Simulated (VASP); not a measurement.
Set up this calculation in VASP 6.6.1, as the native input.

| Item | Value |
| --- | --- |
| Task | single point |
| Functional | r2SCAN |
| Potentials or basis | VASP PAW PBE potentials, release 64 (Ni, Si) |
| Cutoff | 520 eV |
| k mesh | 12 × 12 × 12 |
| Occupations | fermi-dirac, width 0.05 eV |
| Spin | collinear spin, ferromagnetic start |
| Starting moments | [1.0, 1.0, 1.0, 0.0] μB |
| Dipole correction | no |
| Further INCAR settings | ALGO = Normal; EDIFF = 1e-06; NBANDS = 29 |

The system is SiNi3.

```xyz
4
Lattice="3.5420 0.0000 0.0000 0.0000 3.5420 0.0000 0.0000 0.0000 3.5420" Properties=species:S:1:pos:R:3 pbc="T T T"
Ni    1.7710    1.7710    0.0000
Ni    1.7710    0.0000    1.7710
Ni    0.0000    1.7710    1.7710
Si    0.0000    0.0000    0.0000
```

These files were run (other wordings do the same):

POSCAR

```
SiNi3
1.0
    3.5420000000      0.0000000000      0.0000000000
    0.0000000000      3.5420000000      0.0000000000
    0.0000000000      0.0000000000      3.5420000000
Ni Si
3 1
Direct
    0.5000000000      0.5000000000      0.0000000000
    0.5000000000      0.0000000000      0.5000000000
    0.0000000000      0.5000000000      0.5000000000
    0.0000000000      0.0000000000      0.0000000000
```

INCAR.step1

```
ALGO = Normal
EDIFF = 1E-4
ENCUT = 520
GGA = PE
ISMEAR = -1
ISPIN = 2
LASPH = T
LCHARG = F
LMAXMIX = 4
LREAL = F
LWAVE = T
MAGMOM = 1 1 1 0
NBANDS = 29
NELM = 150
PREC = Accurate
SIGMA = 0.05
```

INCAR.step2

```
ALGO = Normal
EDIFF = 1E-6
ENCUT = 520
ISIF = 2
ISMEAR = -1
ISPIN = 2
ISTART = 1
LASPH = T
LCHARG = T
LELF = T
LMAXMIX = 4
LMIXTAU = T
LORBIT = 11
LREAL = F
LVHAR = T
LWAVE = F
MAGMOM = 1 1 1 0
METAGGA = R2SCAN
NBANDS = 29
NELM = 150
PREC = Accurate
SIGMA = 0.05
```

KPOINTS

```
k-points
0
Gamma
  12 12 12
```

Potentials or basis: VASP PAW PBE potentials, release 64 (Ni, Si).

Command:

```bash
$ cat potpaw_PBE.64/Ni/POTCAR potpaw_PBE.64/Si/POTCAR > POTCAR
$ cp INCAR.step1 INCAR
$ mpirun -np 1 vasp_std > vasp.out
$ cp INCAR.step2 INCAR
$ mpirun -np 1 vasp_std > vasp.out
```

Results of the run:

* Pressure: -13.2 GPa
* Band gap on the k mesh: zero (filled and empty bands overlap)
* Net moment: -0.01 μB per cell
* Valence electrons inside the program's atomic spheres: Ni 9.45; Si 1.53

Caveat: the cell stands under tension; the moments typed at the start vanished in this run; the PAW data sets were made with another functional, which shifts forces and pressure a little.

It took 12 min on 1 thread of AMD EPYC 7R13 Processor (Zen 3), with other jobs on the host, peak memory 0.26 GiB.
